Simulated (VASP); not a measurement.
# Fe (I4/mmm) in VASP: relaxation of cell and atoms with PBE

Aim: the relaxation of cell and atoms of Fe with PBE.

All numbers are computed with VASP 6.6.1; they aren't measurements. Logs are shortened: lines on timing, memory, paths and dates and some standing lists are left out, and cuts for length are marked.

### 1 The cell of the first run

It takes space group I4/mmm (No. 139, tetragonal). The conventional cell has a = 2.951 Å, b = 2.951 Å, c = 2.759 Å, α = 90.00°, β = 90.00°, γ = 90.00°. Fe (site symmetry 4/mmm) has 14 Fe at 2.50 to 2.95 Å within 3.3 Å.

### 2 Relaxation of cell and atoms, PBE, collinear spin, ferromagnetic start

Contents of INCAR:

```
SYSTEM = Fe
ALGO = Normal
EDIFF = 1E-6
EDIFFG = -0.01
ENCUT = 600
GGA = PE
IBRION = 2
ISIF = 3
ISMEAR = 0
ISPIN = 2
LASPH = .TRUE.
LCHARG = .FALSE.
LMAXMIX = 4
LORBIT = 11
LREAL = .FALSE.
LWAVE = .FALSE.
MAGMOM = 2.71
NELM = 150
NSW = 80
PREC = Accurate
SIGMA = 0.1
```

Contents of KPOINTS:

```
k-points
0
G
  20 20 20
  0 0 0
```

Contents of POSCAR:

```
Fe
1.0
   -1.4755309227      1.4755309227      1.3795553961
    1.4755309227     -1.4755309227      1.3795553961
    1.4755309227      1.4755309227     -1.3795553961
Fe
1
Direct
    0.0000000000      0.0000000000      0.0000000000
```

Potentials or basis: VASP PAW PBE potentials, release 64 (Fe).

Launch:

```sh
> cat potpaw_PBE.64/Fe/POTCAR > POTCAR
> mpirun -np 1 vasp_std > vasp.out
```

OUTCAR:

```text
SYSTEM = Fe
   EDIFF = 1E-6
   EDIFFG = -0.01
   ENCUT = 600
   GGA = PE
   IBRION = 2
   ISIF = 3
   ISMEAR = 0
   ISPIN = 2
   LASPH = .TRUE.
   LORBIT = 11
   LREAL = .FALSE.
   NELM = 150
   NSW = 80
   PREC = Accurate

 ion  position               nearest neighbor table
   1  0.000  0.000  0.000-

  LATTYP: Found a body centered tetragonal cell.
 ALAT       =     2.9510618454
 C/A-ratio  =     0.9349552591

  Lattice vectors:

 A1 = (  -1.4755309227,   1.4755309227,   1.3795553961)
 A2 = (   1.4755309227,  -1.4755309227,   1.3795553961)
 A3 = (   1.4755309227,   1.4755309227,  -1.3795553961)

Analysis of symmetry for initial positions (statically):
=====================================================================
 Subroutine PRICEL returns:
 Original cell was already a primitive cell.

 Routine SETGRP: Setting up the symmetry group for a
 body centered tetragonal supercell.

 Subroutine GETGRP returns: Found 16 space group operations
 (whereof 16 operations were pure point group operations)
 out of a pool of 16 trial point group operations.

The static configuration has the point symmetry D_4h.

Analysis of symmetry for dynamics (positions and initial velocities):
=====================================================================
 Subroutine PRICEL returns:
 Original cell was already a primitive cell.

 Routine SETGRP: Setting up the symmetry group for a
 body centered tetragonal supercell.

 Subroutine GETGRP returns: Found 16 space group operations
 (whereof 16 operations were pure point group operations)
 out of a pool of 16 trial point group operations.

The dynamic configuration has the point symmetry D_4h.

Analysis of structural, dynamic, and magnetic symmetry:
=====================================================================
 Subroutine PRICEL returns:
 Original cell was already a primitive cell.

 Routine SETGRP: Setting up the symmetry group for a
 body centered tetragonal supercell.

 Subroutine GETGRP returns: Found 16 space group operations
 (whereof 16 operations were pure point group operations)
 out of a pool of 16 trial point group operations.

The overall configuration has the point symmetry D_4h.

 Subroutine INISYM returns: Found 16 space group operations
 (whereof 16 operations are pure point group operations),
 and found     1 'primitive' translations

----------------------------------------------------------------------------------------

                                     Primitive cell

  volume of cell :      12.0142

  direct lattice vectors                    reciprocal lattice vectors
    -1.475530923  1.475530923  1.379555396     0.000000000  0.338861079  0.362435609
     1.475530923 -1.475530923  1.379555396     0.338861079  0.000000000  0.362435609
     1.475530923  1.475530923 -1.379555396     0.338861079  0.338861079  0.000000000

  length of vectors
     2.501510763  2.501510763  2.501510763     0.496171746  0.496171746  0.479221933

  position of ions in fractional coordinates (direct lattice)
     0.000000000  0.000000000  0.000000000

  ion indices of the primitive-cell ions
   primitive index   ion index
                 1           1

----------------------------------------------------------------------------------------

 KPOINTS: k-points

Automatic generation of k-mesh.
 Grid dimensions read from file:
 generate k-points for:   20   20   20

 Generating k-lattice:

  Cartesian coordinates                     Fractional coordinates (reciprocal lattice)
     0.000000000  0.016943054  0.018121780     0.050000000  0.000000000 -0.000000000
     0.016943054  0.000000000  0.018121780     0.000000000  0.050000000 -0.000000000
     0.016943054  0.016943054  0.000000000     0.000000000  0.000000000  0.050000000

  Length of vectors
     0.024808587  0.024808587  0.023961097

  Shift w.r.t. Gamma in fractional coordinates (k-lattice)
     0.000000000  0.000000000  0.000000000

 Subroutine IBZKPT returns following result:
 ===========================================

 Found    641 irreducible k-points:

 Following reciprocal coordinates:
            Coordinates               Weight
  0.000000  0.000000  0.000000      1.000000
  0.050000 -0.000000  0.000000      8.000000
  0.100000 -0.000000  0.000000      8.000000
  0.150000 -0.000000  0.000000      8.000000
  0.200000 -0.000000  0.000000      8.000000
  0.250000 -0.000000  0.000000      8.000000
[... 16 lines left out ...]
 -0.400000  0.050000 -0.000000     16.000000
 -0.350000  0.050000  0.000000     16.000000
 [... further k-points ...]
   k-points           NKPTS =    641   k-points in BZ     NKDIM =    641   number of bands    NBANDS=      9
   number of dos      NEDOS =    301   number of ions     NIONS =      1
   total plane-waves  NPLWV =   8000
   dimension x,y,z NGX =    20 NGY =   20 NGZ =   20
   dimension x,y,z NGXF=    40 NGYF=   40 NGZF=   40
   ions per type =               1
   NGX,Y,Z   is equivalent  to a cutoff of  13.29, 13.29, 13.29 a.u.
   NGXF,Y,Z  is equivalent  to a cutoff of  26.58, 26.58, 26.58 a.u.
 SYSTEM =  Fe
   PREC   = accura    normal or accurate (medium, high low for compatibility)
   ISTART =      0    job   : 0-new  1-cont  2-samecut
   ICHARG =      2    charge: 1-file 2-atom 10-const
   ISPIN  =      2    spin polarized calculation?
   LNONCOLLINEAR =      F non collinear calculations
   LSORBIT =      F    spin-orbit coupling
   LASPH  =      T    aspherical Exc in radial PAW
   ENCUT  =  600.0 eV  44.10 Ry    6.64 a.u.   5.00  5.00  5.00*2*pi/ulx,y,z
   NELM   =    150;   NELMIN=  2; NELMDL= -5     # of ELM steps
   EDIFF  = 0.1E-05   stopping-criterion for ELM
   LREAL  =      F    real-space projection
   EDIFFG = -.1E-01   stopping-criterion for IOM
   NSW    =     80    number of steps for IOM
   IBRION =      2    ionic relax: 0-MD 1-quasi-New 2-CG
   NFREE  =      1    steps in history (QN), initial steepest desc. (CG)
   ISIF   =      3    stress and relaxation
   ISYM   =      2    0-nonsym 1-usesym 2-fastsym
   POTIM  = 0.5000    time-step for ionic-motion
   TEBEG  =    0.0;   TEEND  =   0.0 temperature during run
   PSTRESS=    0.0 pullay stress
   NELECT =       8.0000    total number of electrons
   NUPDOWN=      -1.0000    fix difference up-down
   EMIN   =  10.00;   EMAX   =-10.00  energy-range for DOS
   EFERMI =   0.00;   METHOD = LEGACY
   ISMEAR =     0;   SIGMA  =   0.10  broadening in eV -4-tet -1-fermi 0-gaus
   EFERMI_NEDOS =   21; number of points for ismear=-14 and -15
   IALGO  =     38    algorithm
   IMIX   =      4    mixing-type and parameters
     AMIX     =   0.40;   BMIX     =  1.00
     AMIX_MAG =   1.60;   BMIX_MAG =  1.00
  volume/ion in A,a.u.               =      12.01        81.08
  Fermi-wavevector in a.u.,A,eV,Ry     =   1.429573  2.701501 27.805928  2.043678
  Thomas-Fermi vector in A             =   2.549512
   LORBIT       =     11    0 simple, 1 ext, 2 COOP (PROOUT), +10 PAW based schemes
   GGA     = PE    functional components
   LHFCALC =     F    Hartree Fock is set to
   AEXX    =    0.0000 exact exchange contribution
   IVDW    =     0    specifies the selected vdW correction
   LEPSILON=     F    determine dielectric tensor
   LRPA    =     F    only Hartree local field effects (RPA)
 conjugate gradient relaxation of ions
 spin polarized calculation
 Gauss-broadening in eV      SIGMA  =   0.10
  energy-cutoff  :      600.00
  volume of cell :       12.01
 maximum number of plane-waves:       418
   NGX =  9   NGY =  9   NGZ =  9

--------------------------------------- Ionic step        1  -------------------------------------------

 number of electron       8.0000004 magnetization       2.3302137

 Free energy of the ion-electron system (eV)
  ---------------------------------------------------
  ext. energy  EPLUGINS =         0.00000000
  ---------------------------------------------------
  free energy    TOTEN  =        -8.21243374 eV

  energy without entropy =       -8.20706792  energy(sigma->0) =       -8.20975083

------------------------ aborting loop because EDIFF is reached ----------------------------------------

  FORCE on cell =-STRESS in cart. coord.  units (eV):
  Direction    XX          YY          ZZ          XY          YZ          ZX
  --------------------------------------------------------------------------------------
  -------------------------------------------------------------------------------------
  Total       -0.7905857     -0.7905857     -0.2577663      0.0000000      0.0000000      0.0000000
  in kB     -105.4298989   -105.4298989    -34.3748547      0.0000000      0.0000000      0.0000000
  external PRESSURE =     -81.7448842 kB  Pullay stress =       0.0000000 kB
[... 232 lines left out ...]
--------------------------------------- Ionic step        8  -------------------------------------------

 number of electron       8.0000006 magnetization       2.1956310

 Free energy of the ion-electron system (eV)
  ---------------------------------------------------
  ext. energy  EPLUGINS =         0.00000000
  ---------------------------------------------------
  free energy    TOTEN  =        -8.24503668 eV

  energy without entropy =       -8.23971015  energy(sigma->0) =       -8.24237342

 E-fermi :   5.8268     XC(G=0): -13.1212

 val. band max:        5.8254727166   @ k =  -0.4500  -0.4500   0.3000
 cond. band min:       5.8285236153   @ k =  -0.2500  -0.4000   0.1500
 fundamental gap:      0.0030508987
 Fermi energy:         5.8267993759

 spin component 1

 k-point     1 :       0.0000    0.0000    0.0000
  band No.  band energies     occupation
      1      -2.6063      1.00000
      2       3.5208      1.00000
      3       3.5208      1.00000
      4       3.5217      1.00000
      5       4.7329      1.00000
      6       4.7336      1.00000
      7      30.8581      0.00000
      8      30.8616      0.00000
      9      30.8616      0.00000
[... 265 lines left out ...]
 k-point    24 :      -0.3500    0.0500    0.0000
  band No.  band energies     occupation
      1       0.6068      1.00000
      2       2.7251      1.00000
      3       3.6503      1.00000
      4       4.6758      1.00000
      5       4.8954      1.00000
      6       5.4982      1.00000
      7      18.2817      0.00000
      8      25.1348      0.00000
      9      27.5214      0.00000

 [... further k-points ...]

 spin component 2

 k-point     1 :       0.0000    0.0000    0.0000
  band No.  band energies     occupation
      1      -2.4380      1.00000
      2       5.4356      1.00000
      3       5.4357      1.00000
      4       5.4366      1.00000
      5       7.4907      0.00000
      6       7.4918      0.00000
      7      30.6066      0.00000
      8      30.6103      0.00000
      9      30.6103      0.00000
[... 265 lines left out ...]
 k-point    24 :      -0.3500    0.0500    0.0000
  band No.  band energies     occupation
      1       1.1735      1.00000
      2       4.4846      1.00000
      3       5.0571      1.00000
      4       7.1821      0.00000
      5       7.5566      0.00000
      6       7.6847      0.00000
      7      19.1196      0.00000
      8      25.3259      0.00000
      9      28.1524      0.00000

 [... further k-points ...]

------------------------ aborting loop because EDIFF is reached ----------------------------------------

  FORCE on cell =-STRESS in cart. coord.  units (eV):
  Direction    XX          YY          ZZ          XY          YZ          ZX
  --------------------------------------------------------------------------------------
  -------------------------------------------------------------------------------------
  Total       -0.0000957     -0.0000957     -0.0022441      0.0000000      0.0000000      0.0000000
  in kB       -0.0135107     -0.0135107     -0.3167166      0.0000000      0.0000000      0.0000000
  external PRESSURE =      -0.1145793 kB  Pullay stress =       0.0000000 kB
[... 16 lines left out ...]
  FREE ENERGIE OF THE ION-ELECTRON SYSTEM (eV)
  ---------------------------------------------------
  free  energy   TOTEN  =        -8.2450366805 eV

  energy  without entropy=       -8.2397101518  energy(sigma->0) =       -8.24237342

 reached required accuracy - stopping structural energy minimisation

 total charge

# of ion       s       p       d       tot
------------------------------------------
    1        0.488   0.542   6.240   7.270

 magnetization (x)

# of ion       s       p       d       tot
------------------------------------------
    1       -0.013  -0.056   2.262   2.193
```

Run time: 5.2 min. Hardware: 1 thread of Intel Xeon 6975P-C (Granite Rapids), shared host; peak memory 0.29 GiB.

What came out:

```yaml
Free_energy: -8.2450 eV
Relaxed_volume: 11.35 Å³/atom
Relaxed_cell: a = 2.452 Å, b = 2.452 Å, c = 2.452 Å, α = 109.48°, β = 109.48°, γ = 109.46°
Space_group_after_relaxing_to_0.1_Å: Im-3m (No. 229)
Energy_gained_by_relaxing: 32.6 meV/atom
Ionic_steps: 8
Pressure_after_relaxing: 0.0 GPa
Net_moment: 2.20 μB per cell
Site_moments: Fe +2.19 μB
Valence_electrons_inside_the_program's_atomic_spheres: Fe 7.27
```

The path:
```csv
step,energy change (eV),largest force (eV/Å),pressure (GPa),volume (Å³)
1,0.0000,0.0000,-8.17,12.01
2,-0.0198,0.0000,6.54,10.98
3,-0.0247,0.0000,1.50,11.27
4,-0.0307,0.0000,1.27,11.27
5,-0.0321,0.0000,1.20,11.28
6,-0.0323,0.0000,1.19,11.28
7,-0.0323,0.0000,-1.18,11.43
8,-0.0326,0.0000,-0.01,11.35
```

Final structure:
```
Fe
1.0
    -1.41575    1.41575    1.41597
     1.41575   -1.41575    1.41597
     1.41575    1.41575   -1.41597
Fe
1
Direct
  0.00000 0.00000 0.00000
```
